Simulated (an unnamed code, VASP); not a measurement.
## One calculation of Al3Ni2Pd, two programs

Contents of INCAR:

```
SYSTEM = Al3Ni2Pd
ALGO = Fast
EDIFF = 1E-6
ENCUT = 520
GGA = PE
ISIF = 2
ISMEAR = 0
LASPH = .True.
LCHARG = .True.
LELF = .True.
LREAL = .False.
LVHAR = .True.
LWAVE = .False.
NBANDS = 51
NELM = 60
PREC = Accurate
SIGMA = 0.2
```

Contents of KPOINTS:

```
k-points
0
Gamma
  6 4 4
  0 0 0
```

Contents of POSCAR:

```
Al3Ni2Pd
1.0
   -4.1802303884      0.0000000000      0.0000000000
    0.0000000000      0.0000000000     -5.1489881000
    0.0000000000     -7.2403714201      0.0000000000
Al Ni Pd
6 4 2
Direct
    0.0000000000      0.8174940000      0.6666666667
    0.5000000000      0.8174940000      0.1666666667
    0.5000000000      0.1825060000      0.8333333333
    0.0000000000      0.1825060000      0.3333333333
    0.0000000000      0.5000000000      0.0000000000
    0.5000000000      0.5000000000      0.5000000000
    0.0000000000      0.3340000000      0.6666666667
    0.5000000000      0.3340000000      0.1666666667
    0.5000000000      0.6660000000      0.8333333333
    0.0000000000      0.6660000000      0.3333333333
    0.0000000000      0.0000000000      0.0000000000
    0.5000000000      0.0000000000      0.5000000000
```

Input for the unnamed code:

```yaml
crystal:
  lattice:
    - [-4.1802303884, 0.0, 0.0]
    - [0.0, 0.0, -5.1489881]
    - [0.0, -7.2403714201, 0.0]
  atoms:
    - { symbol: Al, position: [0.0, 0.817494, 0.6666666667] }
    - { symbol: Al, position: [0.5, 0.817494, 0.1666666667] }
    - { symbol: Al, position: [0.5, 0.182506, 0.8333333333] }
    - { symbol: Al, position: [0.0, 0.182506, 0.3333333333] }
    - { symbol: Al, position: [0.0, 0.5, 0.0] }
    - { symbol: Al, position: [0.5, 0.5, 0.5] }
    - { symbol: Ni, position: [0.0, 0.334, 0.6666666667] }
    - { symbol: Ni, position: [0.5, 0.334, 0.1666666667] }
    - { symbol: Ni, position: [0.5, 0.666, 0.8333333333] }
    - { symbol: Ni, position: [0.0, 0.666, 0.3333333333] }
    - { symbol: Pd, position: [0.0, 0.0, 0.0] }
    - { symbol: Pd, position: [0.5, 0.0, 0.5] }
basis:
  ecutwfc: 420
kpoints:
  mp_grid: { grid: [6, 4, 4] }
hamiltonian:
  xc: pbe
scf:
  occupations: { method: gaussian, width: 0.2 }
  lower_state_search: "off"
output:
  forces: true
  stress: true
  eigenvalues: true
```

Alike in both runs: task single point; functional PBE; k mesh 6 × 4 × 4; occupations gaussian, width 0.2 eV; no spin polarisation.

|  | VASP | unnamed code |
| --- | --- | --- |
| version | VASP 6.6.1 | unnamed code |
| potentials or method | VASP PAW PBE potentials, release 64 (Al, Ni, Pd), cutoff 520 eV | scalar-relativistic, plane waves, PAW |
| valence electrons in the cell | 78 | 126 |

|  | VASP | unnamed code | unnamed code less VASP |
| --- | --- | --- | --- |
| gap on the k mesh at the Fermi level (eV) | none | none | - |
| pressure (GPa) | 0.2 | 0.1 | -0.05 |
| traceless stress, the component that is largest in VASP (GPa) | 0.27 | 0.26 | -0.011 |
| rms of the force components (eV/Å) | 0.005 | 0.003 | -0.0019 |

Atom by atom the forces differ by 0.003 eV/Å (rms over components). A gap of «none» marks a metal or a gap that the smearing closes. With one functional, cell and mesh, what is left measures potentials, basis and numerics. VASP's potentials hold 78 valence electrons a cell and the unnamed code's 126, so a difference there can come from the potentials and not from the codes.

Run times:

- unnamed code: 9.2 s of wall time on 4 threads of an Arm Neoverse V1, started by `dft run input.yaml --threads 4 --pin off --max-ram 8192MiB --backend cpu --events-out ev --progress --plain --runs-dir out`.

Each time is that of a single run on a shared host, so it is rough. A run may also have computed things that aren't shown. The unnamed code was a development build. These times show the scale of the cost.
